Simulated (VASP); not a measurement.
# Si2Mo (I4/mmm) in VASP: a series of runs

The runs below take Si2Mo through single point, with LDA.

Everything below comes from runs of VASP 6.6.1. Logs are shortened: lines on timing, memory, paths and dates and some standing lists are left out, and cuts for length are marked.

## 1. The cell of the first run

Symmetry: I4/mmm, No. 139, tetragonal system. Conventional cell: a = 3.190 Å, b = 3.190 Å, c = 7.810 Å, α = 90.00°, β = 90.00°, γ = 90.00°. Mo (site symmetry 4/mmm) has 10 Si at 2.60 to 2.62 Å and 4 Mo at 3.19 Å within 3.4 Å. Within 3.4 Å of Si (site symmetry 4mm) lie 9 Si at 2.58 to 3.19 Å and 5 Mo at 2.60 to 2.62 Å.

## 2. Single point, LDA

INCAR reads:

```
ALGO = Normal
EDIFF = 1E-6
ENCUT = 500
GGA_COMPAT = False
ISIF = 2
ISMEAR = 0
LASPH = True
LCHARG = False
LREAL = False
LWAVE = False
NBANDS = 18
NELM = 120
PREC = Accurate
SIGMA = 0.1
```

KPOINTS reads:

```
k-points
0
Gamma
  8 8 8
```

POSCAR reads:

```
Si2Mo
1.0
   -1.5950000000      1.5950000000      3.9050000000
    1.5950000000     -1.5950000000      3.9050000000
    1.5950000000      1.5950000000     -3.9050000000
Mo Si
1 2
Direct
    0.0000000000      0.0000000000      0.0000000000
    0.3350000000      0.3350000000      0.0000000000
    0.6650000000      0.6650000000      0.0000000000
```

Potentials or basis: VASP PAW LDA potentials, release 64 (Mo_sv, Si).

Run with:

```bash
$ cat potpaw_LDA.64/Mo_sv/POTCAR potpaw_LDA.64/Si/POTCAR > POTCAR
$ mpirun -np 1 vasp_std > vasp.out
```

OUTCAR:

```text
EDIFF = 1E-6
   ENCUT = 500
   ISIF = 2
   ISMEAR = 0
   LASPH = True
   LREAL = False
   NELM = 120
   PREC = Accurate

 ion  position               nearest neighbor table
   1  0.000  0.000  0.000-   3 2.60   2 2.60   3 2.60   2 2.60   3 2.60   2 2.60   2 2.60   3 2.60
                             2 2.62   3 2.62
   2  0.335  0.335  0.000-   3 2.58   1 2.60   1 2.60   1 2.60   1 2.60   1 2.62   3 2.62   3 2.62
                             3 2.62   3 2.62
   3  0.665  0.665  0.000-   2 2.58   1 2.60   1 2.60   1 2.60   1 2.60   1 2.62   2 2.62   2 2.62
                             2 2.62   2 2.62

  LATTYP: Found a body centered tetragonal cell.
 ALAT       =     3.1900000000
 C/A-ratio  =     2.4482758621

  Lattice vectors:

 A1 = (  -1.5950000000,   1.5950000000,   3.9050000000)
 A2 = (   1.5950000000,  -1.5950000000,   3.9050000000)
 A3 = (   1.5950000000,   1.5950000000,  -3.9050000000)

Analysis of symmetry for initial positions (statically):
=====================================================================
 Subroutine PRICEL returns:
 Original cell was already a primitive cell.

 Routine SETGRP: Setting up the symmetry group for a
 body centered tetragonal supercell.

 Subroutine GETGRP returns: Found 16 space group operations
 (whereof 16 operations were pure point group operations)
 out of a pool of 16 trial point group operations.

The static configuration has the point symmetry D_4h.

Analysis of symmetry for dynamics (positions and initial velocities):
=====================================================================
 Subroutine PRICEL returns:
 Original cell was already a primitive cell.

 Routine SETGRP: Setting up the symmetry group for a
 body centered tetragonal supercell.

 Subroutine GETGRP returns: Found 16 space group operations
 (whereof 16 operations were pure point group operations)
 out of a pool of 16 trial point group operations.

The dynamic configuration has the point symmetry D_4h.

 Subroutine INISYM returns: Found 16 space group operations
 (whereof 16 operations are pure point group operations),
 and found     1 'primitive' translations

----------------------------------------------------------------------------------------

                                     Primitive cell

  volume of cell :      39.7377

  direct lattice vectors                    reciprocal lattice vectors
    -1.595000000  1.595000000  3.905000000     0.000000000  0.313479624  0.128040973
     1.595000000 -1.595000000  3.905000000     0.313479624  0.000000000  0.128040973
     1.595000000  1.595000000 -3.905000000     0.313479624  0.313479624  0.000000000

  length of vectors
     4.509664622  4.509664622  4.509664622     0.338620681  0.338620681  0.443327136

  position of ions in fractional coordinates (direct lattice)
     0.000000000  0.000000000  0.000000000
     0.335000000  0.335000000  0.000000000
     0.665000000  0.665000000  0.000000000

  ion indices of the primitive-cell ions
   primitive index   ion index
                 1           1
                 2           2
                 3           3

----------------------------------------------------------------------------------------

 KPOINTS: k-points

Automatic generation of k-mesh.
 Grid dimensions read from file:
 generate k-points for:    8    8    8

 Generating k-lattice:

  Cartesian coordinates                     Fractional coordinates (reciprocal lattice)
     0.000000000  0.039184953  0.016005122     0.125000000  0.000000000 -0.000000000
     0.039184953  0.000000000  0.016005122     0.000000000  0.125000000 -0.000000000
     0.039184953  0.039184953  0.000000000     0.000000000  0.000000000  0.125000000

  Length of vectors
     0.042327585  0.042327585  0.055415892

  Shift w.r.t. Gamma in fractional coordinates (k-lattice)
     0.000000000  0.000000000  0.000000000

 Subroutine IBZKPT returns following result:
 ===========================================

 Found     59 irreducible k-points:

 Following reciprocal coordinates:
            Coordinates               Weight
  0.000000  0.000000  0.000000      1.000000
  0.125000  0.000000 -0.000000      8.000000
  0.250000  0.000000 -0.000000      8.000000
  0.375000  0.000000 -0.000000      8.000000
  0.500000  0.000000 -0.000000      4.000000
  0.125000  0.125000 -0.000000      8.000000
[... 16 lines left out ...]
  0.250000  0.125000  0.125000     16.000000
  0.375000  0.125000  0.125000      8.000000
 [... further k-points ...]
   k-points           NKPTS =     59   k-points in BZ     NKDIM =     59   number of bands    NBANDS=     18
   number of dos      NEDOS =    301   number of ions     NIONS =      3
   total plane-waves  NPLWV =  46656
   dimension x,y,z NGX =    36 NGY =   36 NGZ =   36
   dimension x,y,z NGXF=    72 NGYF=   72 NGZF=   72
   ions per type =               1   2
   NGX,Y,Z   is equivalent  to a cutoff of  13.27, 13.27, 13.27 a.u.
   NGXF,Y,Z  is equivalent  to a cutoff of  26.54, 26.54, 26.54 a.u.
 SYSTEM =  unknown system
   PREC   = accura    normal or accurate (medium, high low for compatibility)
   ISTART =      0    job   : 0-new  1-cont  2-samecut
   ICHARG =      2    charge: 1-file 2-atom 10-const
   ISPIN  =      1    spin polarized calculation?
   LNONCOLLINEAR =      F non collinear calculations
   LSORBIT =      F    spin-orbit coupling
   LASPH  =      T    aspherical Exc in radial PAW
   ENCUT  =  500.0 eV  36.75 Ry    6.06 a.u.   8.22  8.22  8.22*2*pi/ulx,y,z
   NELM   =    120;   NELMIN=  2; NELMDL= -5     # of ELM steps
   EDIFF  = 0.1E-05   stopping-criterion for ELM
   LREAL  =      F    real-space projection
   EDIFFG = 0.1E-04   stopping-criterion for IOM
   NSW    =      0    number of steps for IOM
   IBRION =     -1    ionic relax: 0-MD 1-quasi-New 2-CG
   NFREE  =      0    steps in history (QN), initial steepest desc. (CG)
   ISIF   =      2    stress and relaxation
   ISYM   =      2    0-nonsym 1-usesym 2-fastsym
   POTIM  = 0.5000    time-step for ionic-motion
   TEBEG  =    0.0;   TEEND  =   0.0 temperature during run
   PSTRESS=    0.0 pullay stress
   NELECT =      22.0000    total number of electrons
   NUPDOWN=      -1.0000    fix difference up-down
   EMIN   =  10.00;   EMAX   =-10.00  energy-range for DOS
   EFERMI =   0.00;   METHOD = LEGACY
   ISMEAR =     0;   SIGMA  =   0.10  broadening in eV -4-tet -1-fermi 0-gaus
   EFERMI_NEDOS =   21; number of points for ismear=-14 and -15
   IALGO  =     38    algorithm
   IMIX   =      4    mixing-type and parameters
     AMIX     =   0.40;   BMIX     =  1.00
     AMIX_MAG =   1.60;   BMIX_MAG =  1.00
  volume/ion in A,a.u.               =      13.25        89.39
  Fermi-wavevector in a.u.,A,eV,Ry     =   1.344255  2.540273 24.586012  1.807021
  Thomas-Fermi vector in A             =   2.472263
   LORBIT       =      0    0 simple, 1 ext, 2 COOP (PROOUT), +10 PAW based schemes
   GGA     = CA    functional components
   LHFCALC =     F    Hartree Fock is set to
   AEXX    =    0.0000 exact exchange contribution
   IVDW    =     0    specifies the selected vdW correction
   LEPSILON=     F    determine dielectric tensor
   LRPA    =     F    only Hartree local field effects (RPA)
 non-spin polarized calculation
 Gauss-broadening in eV      SIGMA  =   0.10
  energy-cutoff  :      500.00
  volume of cell :       39.74
 maximum number of plane-waves:      1026
 NGX is ok and might be reduce to    36

 number of electron      22.0000000 magnetization

 Free energy of the ion-electron system (eV)
  ---------------------------------------------------
  ext. energy  EPLUGINS =         0.00000000
  ---------------------------------------------------
  free energy    TOTEN  =       -25.81888412 eV

  energy without entropy =      -25.81816968  energy(sigma->0) =      -25.81852690

 E-fermi :  12.3139     XC(G=0): -12.6105

 val. band max:       12.0928304377   @ k =   0.5000   0.5000   0.3750
 cond. band min:      12.3612874430   @ k =  -0.3750   0.5000   0.3750
 fundamental gap:      0.2684570053
 Fermi energy:        12.3138861052

 k-point     1 :       0.0000    0.0000    0.0000
  band No.  band energies     occupation
      1     -47.9723      2.00000
      2     -22.3304      2.00000
      3     -22.2353      2.00000
      4     -22.2353      2.00000
      5      -1.0792      2.00000
      6       5.9397      2.00000
[... 10 lines left out ...]
     17      17.5612      0.00000
     18      17.5612      0.00000

 k-point     2 :       0.1250    0.0000   -0.0000
  band No.  band energies     occupation
      1     -47.9693      2.00000
      2     -22.3274      2.00000
      3     -22.2760      2.00000
      4     -22.2316      2.00000
      5      -0.7936      2.00000
      6       5.9502      2.00000
[... 10 lines left out ...]
     17      17.8666      0.00000
     18      18.9609      0.00000

 k-point     3 :       0.2500    0.0000   -0.0000
  band No.  band energies     occupation
      1     -47.9622      2.00000
      2     -22.3731      2.00000
      3     -22.3199      2.00000
      4     -22.2225      2.00000
      5       0.0291      2.00000
      6       5.6016      2.00000
[... 10 lines left out ...]
     17      19.2880      0.00000
     18      21.3843      0.00000

 k-point     4 :       0.3750    0.0000   -0.0000
  band No.  band energies     occupation
      1     -47.9551      2.00000
      2     -22.4685      2.00000
      3     -22.3126      2.00000
      4     -22.2133      2.00000
      5       1.2903      2.00000
      6       4.3876      2.00000
[... 375 lines left out ...]
      4     -22.3059      2.00000
      5       0.8699      2.00000
      6       5.8429      2.00000
[... 10 lines left out ...]
     17      17.6399      0.00000
     18      20.8243      0.00000

 k-point    23 :       0.2500    0.1250    0.1250
  band No.  band energies     occupation
      1     -47.9455      2.00000
      2     -22.4485      2.00000
      3     -22.3434      2.00000
      4     -22.2980      2.00000
      5       1.9824      2.00000
      6       4.8179      2.00000
[... 10 lines left out ...]
     17      18.9832      0.00000
     18      20.5751      0.00000

 k-point    24 :       0.3750    0.1250    0.1250
  band No.  band energies     occupation
      1     -47.9426      2.00000
      2     -22.4863      2.00000
      3     -22.3385      2.00000
      4     -22.2947      2.00000
      5       3.0932      2.00000
      6       3.6656      2.00000
[... 10 lines left out ...]
     17      19.2299      0.00000
     18      20.8531      0.00000

 [... further k-points ...]

------------------------ aborting loop because EDIFF is reached ----------------------------------------

  FORCE on cell =-STRESS in cart. coord.  units (eV):
  Direction    XX          YY          ZZ          XY          YZ          ZX
  --------------------------------------------------------------------------------------
  -------------------------------------------------------------------------------------
  Total       -0.6117054     -0.6117054     -0.6918870      0.0000000      0.0000000     -0.0000000
  in kB      -24.6632591    -24.6632591    -27.8960918      0.0000000      0.0000000     -0.0000000
  external PRESSURE =     -25.7408700 kB  Pullay stress =       0.0000000 kB

 VOLUME and BASIS-vectors are now :
 -----------------------------------------------------------------------------
  energy-cutoff  :      500.00
  volume of cell :       39.74
      direct lattice vectors                 reciprocal lattice vectors
    -1.595000000  1.595000000  3.905000000     0.000000000  0.313479624  0.128040973
     1.595000000 -1.595000000  3.905000000     0.313479624  0.000000000  0.128040973
     1.595000000  1.595000000 -3.905000000     0.313479624  0.313479624  0.000000000

 POSITION                                       TOTAL-FORCE (eV/Angst)
 -----------------------------------------------------------------------------------
      0.00000      0.00000      0.00000        -0.000000     -0.000000     -0.000000
      0.00000      0.00000      2.61635        -0.000000     -0.000000      0.081456
      0.00000      0.00000      5.19365         0.000000      0.000000     -0.081456
 -----------------------------------------------------------------------------------
    total drift:                                0.000000     -0.000000     -0.000000

  FREE ENERGIE OF THE ION-ELECTRON SYSTEM (eV)
  ---------------------------------------------------
  free  energy   TOTEN  =       -25.8188841155 eV

  energy  without entropy=      -25.8181696764  energy(sigma->0) =      -25.81852690
```

Wall time 80 s (1 thread of Intel Xeon 8481C, shared host); peak memory 0.19 GiB.

Results:

```
Free energy            : -25.8189 eV
Pressure               : -2.6 GPa
Largest force          : 0.081 eV/Å
Band gap on the k mesh : zero (bands 11 and 12 overlap by 0.97 eV)
```

Forces in eV/Å, atoms in the order of the input:
```
Mo   0.000  0.000  0.000
Si   0.000  0.000  0.081
Si   0.000  0.000 -0.081
```

## 3. Single point, LDA

This run uses another cell than the first one, of 13.06 Å³/atom.

INCAR reads:

```
SYSTEM = Si2Mo
PREC     = Accurate       ! precision mode
ENCUT    = 500            ! plane-wave cutoff, eV
EDIFF    = 1E-6           ! SCF threshold, eV
ISMEAR   = 0              ! smearing method
SIGMA    = 0.1            ! smearing width, eV
LREAL    = .FALSE.        ! projectors in reciprocal space
LASPH    = .TRUE.         ! aspherical terms in the spheres
NELM     = 120            ! most SCF steps
ALGO     = Normal         ! electronic algorithm
ISIF     = 2              ! what is computed and relaxed
LWAVE    = .FALSE.        ! write WAVECAR
LCHARG   = .FALSE.        ! write CHGCAR
NBANDS   = 18             ! bands
GGA_COMPAT= .FALSE.
```

KPOINTS reads:

```
regular mesh
0
G
  18 18 18
  0 0 0
```

POSCAR reads:

```
Si2Mo
1.0
   -1.5871688265      1.5871688265      3.8890365511
    1.5871688265     -1.5871688265      3.8890365511
    1.5871688265      1.5871688265     -3.8890365511
Mo Si
1 2
Direct
    0.0000000000      0.0000000000      0.0000000000
    0.3352218159      0.3352218159      0.0000000000
    0.6647781841      0.6647781841      0.0000000000
```

Potentials or basis: VASP PAW LDA potentials, release 64 (Mo_sv, Si).

Run with:

```bash
$ cat potpaw_LDA.64/Mo_sv/POTCAR potpaw_LDA.64/Si/POTCAR > POTCAR
$ mpirun -np 1 vasp_std > vasp.out
```

Wall time 8.3 min (1 thread of Intel Xeon 8481C, shared host); peak memory 0.41 GiB.

The run converged. Its results:

* Free energy: -25.8195 eV
* Pressure: 0.6 GPa
* Largest force: 0.011 eV/Å
* Band gap on the k mesh: zero (bands 11 and 12 overlap by 0.94 eV)

Forces on the atoms (eV/Å):
```
Mo   0.000  0.000  0.000
Si   0.000  0.000 -0.011
Si   0.000  0.000  0.011
```

Levels at points of the mesh, in eV from the Fermi level:
| k point | band 8 | band 9 | band 10 | band 11 | band 12 | band 13 | band 14 | band 15 |
| --- | --- | --- | --- | --- | --- | --- | --- | --- |
| (0.00, 0.00, 0.00) | -3.20 | -2.67 | -2.67 | 0.39 | 3.19 | 3.29 | 3.59 | 3.59 |
| (0.50, 0.00, 0.00) | -4.51 | -2.66 | -2.65 | -0.53 | 2.32 | 3.15 | 4.24 | 4.25 |
| (0.50, 0.50, 0.00) | -5.17 | -4.51 | -3.15 | -1.16 | 2.37 | 2.82 | 3.24 | 3.45 |
| (0.50, 0.50, 0.50) | -2.26 | -0.60 | -0.60 | -0.45 | -0.45 | 0.53 | 4.80 | 5.32 |

The gap in the log of VASP goes by the Fermi energy; the results here count the filled bands.